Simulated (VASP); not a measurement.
# RuCl6 (P1) in VASP: a series of runs

RuCl6 is run at these levels: PBE; tasks: single point.

Program: VASP 6.6.1. These are calculated values, not measurements. Logs are shortened: lines on timing, memory, paths and dates and some standing lists are left out, and cuts for length are marked.

## (1) The cell of the first run

The typed cell holds 7 atoms: a = 6.113 Å, b = 6.113 Å, c = 5.642 Å, α = 90.00°, β = 90.00°, γ = 120.00°.

## (2) Single point, PBE

INCAR

```
  PREC = Accurate
  ENCUT = 400
  EDIFF = 1E-6
  ISMEAR = -1
  SIGMA = 0.05
  LREAL = F
  LASPH = T
  NELM = 120
  ALGO = Normal
  ISIF = 2
  LWAVE = F
  LCHARG = F
  GGA = PE
  NBANDS = 37
  GGA_COMPAT = F
```

KPOINTS

```
regular mesh
0
Gamma
  3 3 3
```

POSCAR

```
RuCl6
1.0
    6.1134174900      0.0000002900      0.0000000000
   -3.0567089900      5.2943747000      0.0000000000
    0.0000000000      0.0000000000      5.6423080000
Cl Ru
6 1
Direct
    0.2975460878      0.0353522227      0.4147520837
    0.2525519856      0.2455224650      0.9118724111
    0.0582086887      0.4532593779      0.3346327425
    0.7105819935     -0.0816965611      0.5416779800
    0.7663237350      0.7252682319      0.0475408290
   -0.0817363619      0.5339705223      0.7747662836
    0.0041663648      0.0795897576      0.2394197552
```

Potentials or basis: VASP PAW PBE potentials, release 64 (Cl, Ru_pv).

Run with:

```bash
> cat potpaw_PBE.64/Cl/POTCAR potpaw_PBE.64/Ru_pv/POTCAR > POTCAR
> mpirun -np 1 vasp_std > vasp.out
```

OUTCAR:

```text
PREC = Accurate
   ENCUT = 400
   EDIFF = 1E-6
   ISMEAR = -1
   LREAL = F
   LASPH = T
   NELM = 120
   ISIF = 2
   GGA = PE

 ion  position               nearest neighbor table
   1  0.298  0.035  0.415-   7 2.18
   2  0.253  0.246  0.912-   7 2.28
   3  0.058  0.453  0.335-   7 2.20
   4  0.711  0.918  0.542-   7 2.31
   5  0.766  0.725  0.048-   7 2.20   6 2.38
   6  0.918  0.534  0.775-   5 2.38
   7  0.004  0.080  0.239-   1 2.18   5 2.20   3 2.20   2 2.28   4 2.31

  LATTYP: Found a hexagonal cell.
 ALAT       =     6.1134174900
 C/A-ratio  =     0.9229384398

  Lattice vectors:

 A1 = (   6.1134174900,   0.0000002900,   0.0000000000)
 A2 = (  -3.0567089900,   5.2943747000,   0.0000000000)
 A3 = (   0.0000000000,   0.0000000000,   5.6423080000)

Analysis of symmetry for initial positions (statically):
=====================================================================
 Subroutine PRICEL returns:
 Original cell was already a primitive cell.

 Routine SETGRP: Setting up the symmetry group for a
 hexagonal supercell.

 Subroutine GETGRP returns: Found  1 space group operations
 (whereof  1 operations were pure point group operations)
 out of a pool of 24 trial point group operations.

The static configuration has the point symmetry C_1 .

Analysis of symmetry for dynamics (positions and initial velocities):
=====================================================================
 Subroutine PRICEL returns:
 Original cell was already a primitive cell.

 Routine SETGRP: Setting up the symmetry group for a
 hexagonal supercell.

 Subroutine GETGRP returns: Found  1 space group operations
 (whereof  1 operations were pure point group operations)
 out of a pool of 24 trial point group operations.

The dynamic configuration has the point symmetry C_1 .

 Subroutine INISYM returns: Found  1 space group operations
 (whereof  1 operations are pure point group operations),
 and found     1 'primitive' translations

----------------------------------------------------------------------------------------

                                     Primitive cell

  volume of cell :     182.6230

  direct lattice vectors                    reciprocal lattice vectors
     6.113417490  0.000000290  0.000000000     0.163574625  0.094439864  0.000000000
    -3.056708990  5.294374700  0.000000000    -0.000000009  0.188879713  0.000000000
     0.000000000  0.000000000  5.642308000     0.000000000  0.000000000  0.177232438

  length of vectors
     6.113417490  6.113417482  5.642308000     0.188879713  0.188879713  0.177232438

  position of ions in fractional coordinates (direct lattice)
     0.297546088  0.035352223  0.414752084
     0.252551986  0.245522465  0.911872411
     0.058208689  0.453259378  0.334632742
     0.710581993  0.918303439  0.541677980
     0.766323735  0.725268232  0.047540829
     0.918263638  0.533970522  0.774766284
     0.004166365  0.079589758  0.239419755

  ion indices of the primitive-cell ions
   primitive index   ion index
                 1           1
                 2           2
                 3           3
                 4           4
                 5           5
                 6           6
                 7           7

----------------------------------------------------------------------------------------

 KPOINTS: regular mesh

Automatic generation of k-mesh.
 Grid dimensions read from file:
 generate k-points for:    3    3    3

 Generating k-lattice:

  Cartesian coordinates                     Fractional coordinates (reciprocal lattice)
     0.054524875  0.031479955  0.000000000     0.333333333 -0.000000000  0.000000000
    -0.000000003  0.062959904  0.000000000     0.000000000  0.333333333  0.000000000
     0.000000000  0.000000000  0.059077479     0.000000000  0.000000000  0.333333333

  Length of vectors
     0.062959904  0.062959904  0.059077479

  Shift w.r.t. Gamma in fractional coordinates (k-lattice)
     0.000000000  0.000000000  0.000000000

 Subroutine IBZKPT returns following result:
 ===========================================

 Found     14 irreducible k-points:

 Following reciprocal coordinates:
            Coordinates               Weight
  0.000000  0.000000  0.000000      1.000000
  0.333333 -0.000000  0.000000      2.000000
  0.000000  0.333333  0.000000      2.000000
 -0.333333  0.333333  0.000000      2.000000
  0.333333  0.333333  0.000000      2.000000
  0.000000  0.000000  0.333333      2.000000
  0.333333 -0.000000  0.333333      2.000000
  0.000000  0.333333  0.333333      2.000000
 -0.333333  0.333333  0.333333      2.000000
 -0.333333  0.000000  0.333333      2.000000
 -0.000000 -0.333333  0.333333      2.000000
  0.333333 -0.333333  0.333333      2.000000
  0.333333  0.333333  0.333333      2.000000
 -0.333333 -0.333333  0.333333      2.000000
   k-points           NKPTS =     14   k-points in BZ     NKDIM =     14   number of bands    NBANDS=     37
   number of dos      NEDOS =    301   number of ions     NIONS =      7
   total plane-waves  NPLWV =  64000
   dimension x,y,z NGX =    40 NGY =   40 NGZ =   40
   dimension x,y,z NGXF=    80 NGYF=   80 NGZF=   80
   ions per type =               6   1
   NGX,Y,Z   is equivalent  to a cutoff of  10.88, 10.88, 11.79 a.u.
   NGXF,Y,Z  is equivalent  to a cutoff of  21.75, 21.75, 23.57 a.u.
 SYSTEM =  unknown system
   PREC   = accura    normal or accurate (medium, high low for compatibility)
   ISTART =      0    job   : 0-new  1-cont  2-samecut
   ICHARG =      2    charge: 1-file 2-atom 10-const
   ISPIN  =      1    spin polarized calculation?
   LNONCOLLINEAR =      F non collinear calculations
   LSORBIT =      F    spin-orbit coupling
   LASPH  =      T    aspherical Exc in radial PAW
   ENCUT  =  400.0 eV  29.40 Ry    5.42 a.u.   9.97  9.97  9.20*2*pi/ulx,y,z
   NELM   =    120;   NELMIN=  2; NELMDL= -5     # of ELM steps
   EDIFF  = 0.1E-05   stopping-criterion for ELM
   LREAL  =      F    real-space projection
   EDIFFG = 0.1E-04   stopping-criterion for IOM
   NSW    =      0    number of steps for IOM
   IBRION =     -1    ionic relax: 0-MD 1-quasi-New 2-CG
   NFREE  =      0    steps in history (QN), initial steepest desc. (CG)
   ISIF   =      2    stress and relaxation
   ISYM   =      2    0-nonsym 1-usesym 2-fastsym
   POTIM  = 0.5000    time-step for ionic-motion
   TEBEG  =    0.0;   TEEND  =   0.0 temperature during run
   PSTRESS=    0.0 pullay stress
   NELECT =      56.0000    total number of electrons
   NUPDOWN=      -1.0000    fix difference up-down
   EMIN   =  10.00;   EMAX   =-10.00  energy-range for DOS
   EFERMI =   0.00;   METHOD = LEGACY
   ISMEAR =    -1;   SIGMA  =   0.05  broadening in eV -4-tet -1-fermi 0-gaus
   EFERMI_NEDOS =   21; number of points for ismear=-14 and -15
   IALGO  =     38    algorithm
   IMIX   =      4    mixing-type and parameters
     AMIX     =   0.40;   BMIX     =  1.00
     AMIX_MAG =   1.60;   BMIX_MAG =  1.00
  volume/ion in A,a.u.               =      26.09       176.06
  Fermi-wavevector in a.u.,A,eV,Ry     =   1.103957  2.086177 16.581720  1.218722
  Thomas-Fermi vector in A             =   2.240423
   LORBIT       =      0    0 simple, 1 ext, 2 COOP (PROOUT), +10 PAW based schemes
   GGA     = PE    functional components
   LHFCALC =     F    Hartree Fock is set to
   AEXX    =    0.0000 exact exchange contribution
   IVDW    =     0    specifies the selected vdW correction
   LEPSILON=     F    determine dielectric tensor
   LRPA    =     F    only Hartree local field effects (RPA)
 non-spin polarized calculation
  energy-cutoff  :      400.00
  volume of cell :      182.62
 maximum number of plane-waves:      3360
   NGX = 19   NGY = 19   NGZ = 19

 number of electron      56.0000000 magnetization

 Free energy of the ion-electron system (eV)
  ---------------------------------------------------
  ext. energy  EPLUGINS =         0.00000000
  ---------------------------------------------------
  free energy    TOTEN  =       -21.16270496 eV

  energy without entropy =      -21.09561499  energy(sigma->0) =      -21.12915998

 E-fermi :   1.1450     XC(G=0):  -8.3140

 val. band max:        1.1344975349   @ k =  -0.3333   0.3333   0.0000
 cond. band min:       1.1530310143   @ k =  -0.0000  -0.3333   0.3333
 fundamental gap:      0.0185334794
 Fermi energy:         1.1449596416

 k-point     1 :       0.0000    0.0000    0.0000
  band No.  band energies     occupation
      1     -42.5513      2.00000
      2     -42.4826      2.00000
      3     -42.1642      2.00000
      4     -15.0007      2.00000
      5     -14.0684      2.00000
      6     -13.7060      2.00000
[... 29 lines left out ...]
     36       9.7199      0.00000
     37      10.2690      0.00000

 k-point     2 :       0.3333   -0.0000    0.0000
  band No.  band energies     occupation
      1     -42.5514      2.00000
      2     -42.4827      2.00000
      3     -42.1642      2.00000
      4     -14.9471      2.00000
      5     -14.0690      2.00000
      6     -13.7295      2.00000
[... 29 lines left out ...]
     36      10.1369      0.00000
     37      10.3460      0.00000

 k-point     3 :       0.0000    0.3333    0.0000
  band No.  band energies     occupation
      1     -42.5515      2.00000
      2     -42.4827      2.00000
      3     -42.1642      2.00000
      4     -14.8916      2.00000
      5     -14.0721      2.00000
      6     -13.8793      2.00000
[... 29 lines left out ...]
     36       9.7602      0.00000
     37      10.2002      0.00000
[... 361 lines left out ...]
 k-point    13 :       0.3333    0.3333    0.3333
  band No.  band energies     occupation
      1     -42.5515      2.00000
      2     -42.4828      2.00000
      3     -42.1643      2.00000
      4     -14.8221      2.00000
      5     -14.0374      2.00000
      6     -13.8795      2.00000
[... 29 lines left out ...]
     36       9.9354      0.00000
     37      10.0926      0.00000

 k-point    14 :      -0.3333   -0.3333    0.3333
  band No.  band energies     occupation
      1     -42.5515      2.00000
      2     -42.4828      2.00000
      3     -42.1643      2.00000
      4     -14.8498      2.00000
      5     -13.9970      2.00000
      6     -13.8525      2.00000
[... 29 lines left out ...]
     36       9.8182      0.00000
     37      10.1305      0.00000

------------------------ aborting loop because EDIFF is reached ----------------------------------------

  FORCE on cell =-STRESS in cart. coord.  units (eV):
  Direction    XX          YY          ZZ          XY          YZ          ZX
  --------------------------------------------------------------------------------------
  -------------------------------------------------------------------------------------
  Total        1.2825604      3.4491996      2.6144991     -0.5054502     -0.2224960      0.7690062
  in kB       11.2520821     30.2603105     22.9373658     -4.4343854     -1.9519889      6.7465994
  external PRESSURE =      21.4832528 kB  Pullay stress =       0.0000000 kB

 VOLUME and BASIS-vectors are now :
 -----------------------------------------------------------------------------
  energy-cutoff  :      400.00
  volume of cell :      182.62
      direct lattice vectors                 reciprocal lattice vectors
     6.113417490  0.000000290  0.000000000     0.163574625  0.094439864  0.000000000
    -3.056708990  5.294374700  0.000000000    -0.000000009  0.188879713  0.000000000
     0.000000000  0.000000000  5.642308000     0.000000000  0.000000000  0.177232438

 POSITION                                       TOTAL-FORCE (eV/Angst)
 -----------------------------------------------------------------------------------
      1.71096      0.18717      2.34016        -0.064689      0.119092      0.034021
      0.79346      1.29989      5.14507        -0.062777      0.035315      0.014605
     -1.02963      2.39972      1.88810         0.088953      0.010857      0.155113
      1.53710      4.86184      3.05631         0.028042     -0.009534     -0.056651
      2.46792      3.83984      0.26824         0.136872     -0.196564     -0.039483
      3.98154      2.82704      4.37147        -0.171309      0.071994     -0.075173
     -0.21781      0.42138      1.35088         0.044908     -0.031160     -0.032432
 -----------------------------------------------------------------------------------
    total drift:                                0.000806      0.000219      0.000045

  FREE ENERGIE OF THE ION-ELECTRON SYSTEM (eV)
  ---------------------------------------------------
  free  energy   TOTEN  =       -21.1627049645 eV

  energy  without entropy=      -21.0956149948  energy(sigma->0) =      -21.12915998
```

Wall time 51 s (1 thread of Intel Xeon 8481C, shared host); peak memory 0.26 GiB.

Results:

* Free energy: -21.1627 eV
* Pressure: 2.1 GPa
* Largest force: 0.243 eV/Å
* Band gap on the k mesh: zero (bands 28 and 29 overlap by 0.02 eV)

Forces in eV/Å, atoms in the order of the input:
```
Cl  -0.065  0.119  0.034
Cl  -0.063  0.035  0.015
Cl   0.089  0.011  0.155
Cl   0.028 -0.010 -0.057
Cl   0.137 -0.197 -0.039
Cl  -0.171  0.072 -0.075
Ru   0.045 -0.031 -0.032
```

Caveat: the k points lie up to 0.40 Å⁻¹ apart.

## (3) Single point, PBE

INCAR

```
PREC = Accurate
ENCUT = 400
EDIFF = 1E-6
ISMEAR = -1
SIGMA = 0.05
LREAL = F
LASPH = T
NELM = 120
ALGO = Normal
ISIF = 2
LWAVE = F
LCHARG = F
GGA = PE
NBANDS = 37
GGA_COMPAT = F
```

KPOINTS

```
Automatic mesh
0
Gamma
  3 3 3
```

POSCAR

```
RuCl6
1.0
    6.1134174900      0.0000002900      0.0000000000
   -3.0567089900      5.2943747000      0.0000000000
    0.0000000000      0.0000000000      5.6423080000
Cl Ru
6 1
Direct
    0.3709464986      0.0727003498      0.3350768870
    0.2025745773      0.2262236825      0.8153443591
    0.0445240126      0.3929899384      0.3329453125
    0.6319305362     -0.1107785558      0.6151028976
    0.8005109649      0.7720125604      0.1273042875
   -0.0501180446      0.6059178272      0.7104278958
    0.0093332742      0.0339938156      0.4521674464
```

Potentials or basis: VASP PAW PBE potentials, release 64 (Cl, Ru_pv).

Run with:

```bash
> cat potpaw_PBE.64/Cl/POTCAR potpaw_PBE.64/Ru_pv/POTCAR > POTCAR
> mpirun -np 1 vasp_std > vasp.out
```

Run time: 50 s. Hardware: 1 thread of Intel Xeon 8481C, shared host; peak memory 0.25 GiB.

Results (log left out):

```
Free energy            : -21.3712 eV
Pressure               : 0.0 GPa
Largest force          : 1.327 eV/Å
Band gap on the k mesh : zero (bands 28 and 29 overlap by 0.03 eV)
```

Forces in eV/Å, atoms in the order of the input:
```
Cl   0.386  0.196 -0.599
Cl  -0.227 -0.122 -0.756
Cl   0.141 -0.344 -0.169
Cl  -0.481 -0.096  0.342
Cl   0.052  0.277  0.480
Cl  -0.042  0.441 -0.566
Ru   0.170 -0.352  1.268
```

Stress tensor (GPa, compression positive):
```
 2.21  0.67 -1.41
 0.67 -1.35 -1.14
-1.41 -1.14 -0.88
```

Levels at points of the mesh, in eV from the Fermi level:
| k point | band 25 | band 26 | band 27 | band 28 | band 29 | band 30 | band 31 | band 32 |
| --- | --- | --- | --- | --- | --- | --- | --- | --- |
| (0.00, 0.00, 0.00) | -0.89 | -0.68 | -0.54 | -0.03 | 0.04 | 0.44 | 1.71 | 2.68 |

Caveat: the k points lie up to 0.40 Å⁻¹ apart; forces of over 1 eV/Å act on the atoms, so gaps and moduli don't describe the material at rest.

The gap in the log of VASP goes by the Fermi energy; the results here count the filled bands.